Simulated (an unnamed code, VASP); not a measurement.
Two plane-wave programs on GaSb

POSCAR

```
GaSb
1.0
   -0.1160181300      3.0728024101      3.0728024101
    3.0728024101     -0.1160181300      3.0728024101
    3.0728024101      3.0728024101     -0.1160181300
Ga Sb
1 1
Direct
   -0.0025029122     -0.0025029122     -0.0025029122
    0.2525029122      0.2525029122      0.2525029122
```

INCAR.step1

```
SYSTEM = GaSb
  PREC = Accurate
  ENCUT = 550
  ISMEAR = -1
  SIGMA = 0.02
  LREAL = .False.
  LASPH = .True.
  NELM = 120
  NBANDS = 21
  GGA = PE
  ALGO = Normal
  EDIFF = 1E-5
  LWAVE = .True.
  LCHARG = .False.
  GGA_COMPAT = .False.
```

INCAR.step2

```
SYSTEM = GaSb
  PREC = Accurate
  ENCUT = 550
  EDIFF = 1E-6
  ISMEAR = -1
  SIGMA = 0.02
  LREAL = .False.
  LASPH = .True.
  NELM = 120
  ALGO = Normal
  ISIF = 2
  LWAVE = .False.
  LCHARG = .False.
  METAGGA = R2SCAN
  LMIXTAU = .True.
  NBANDS = 21
  ISTART = 1
  GGA_COMPAT = .False.
```

KPOINTS

```
Automatic mesh
0
Gamma
  8 8 8
  0 0 0
```

Input for the unnamed code:

```yaml
crystal:
  lattice:
    - [-0.11601813, 3.0728024101, 3.0728024101]
    - [3.0728024101, -0.11601813, 3.0728024101]
    - [3.0728024101, 3.0728024101, -0.11601813]
  atoms:
    - { symbol: Ga, position: [-0.0025029122, -0.0025029122, -0.0025029122] }
    - { symbol: Sb, position: [0.2525029122, 0.2525029122, 0.2525029122] }
kpoints:
  mp_grid: { grid: [8, 8, 8] }
  band_path:
    path:
      - [0.0, 0.0, 0.0]
      - [-0.5, -0.5, 0.0]
      - [-0.375, -0.375, 0.25]
      - [-0.375, 0.0, 0.375]
      - [0.0, 0.0, 0.5]
      - [-0.5, -0.25, 0.25]
    npoints: 1
hamiltonian:
  xc: r2scan
scf:
  occupations: { method: fermi_dirac, width: 0.02 }
  n_extra_bands: 4
output:
  forces: true
  stress: true
  eigenvalues: true
```

Change from the starting cell: epitaxial_111 strain +4.0%.

Alike in both runs: task single point; functional r2SCAN; k mesh 8 × 8 × 8; occupations fermi-dirac, width 0.02 eV; no spin polarisation.

```csv
,VASP,unnamed code
version,VASP 6.6.1,unnamed code
potentials or method,"VASP PAW PBE potentials, release 64 (Ga_d, Sb_d_GW)","plane waves, PAW"
plane-wave cutoff (eV),550,500
valence electrons in the cell,28,28
```

```csv
,VASP,unnamed code,unnamed code less VASP
pressure (GPa),-2.7,-2.7,0.00
"traceless stress, the component that is largest in VASP (GPa)",1.36,1.37,+0.004
rms of the force components (eV/Å),0.001,0.005,+0.0043
```

VASP's potentials were made for PBE, not for r2SCAN. Atom by atom the forces differ by 0.004 eV/Å (rms over components). The functional is the same, so the differences come from potentials, cutoffs and numerics.

Spin-orbit coupling is off throughout.
